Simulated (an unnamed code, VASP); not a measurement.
## Two plane-wave programs on MgO

```
Mg O
1.0
     3.25534    0.00000    0.00000
    -1.62767    2.81920    0.00000
     0.00000    0.00000    5.10599
Mg O
2 2
Direct
  0.33333 0.66667 0.99339
  0.66667 0.33333 0.49339
  0.33333 0.66667 0.38161
  0.66667 0.33333 0.88161
```

Change from the starting cell: epitaxial_xy strain -1.0%.

Alike in both runs: task single point; functional HSE06; k mesh 6 × 6 × 4; no spin polarisation.

|  | VASP | unnamed code |
| --- | --- | --- |
| version | VASP 6.6.1 | unnamed code |
| potentials or method | VASP PAW PBE potentials, release 64 (Mg, O) | plane waves, PAW |
| plane-wave cutoff (eV) | 520 | 420 |
| occupations | gaussian, width 0.01 eV | fixed |
| valence electrons in the cell | 16 | 32 |

|  | VASP | unnamed code | unnamed code less VASP |
| --- | --- | --- | --- |
| gap on the k mesh at the Fermi level (eV) | 5.26 | 5.29 | +0.028 |
| pressure (GPa) | 1.1 | 1.2 | +0.06 |
| traceless stress, the component that is largest in VASP (GPa) | -1.12 | -1.13 | -0.004 |

VASP's potentials hold 16 valence electrons a cell and the unnamed code's 32, so a difference there can come from the potentials and not from the codes. The unnamed code's warnings: stress exchange threshold loose, stress scf threshold loose.

Time and hardware:

- unnamed code: 44 s of wall time on 1 NVIDIA H100 GPU, with 2 threads of an AMD EPYC 7R13 (Zen 3).

Each time is that of a single run on a shared host, so it is rough. A run may also have computed things that aren't shown. The unnamed code was a development build.
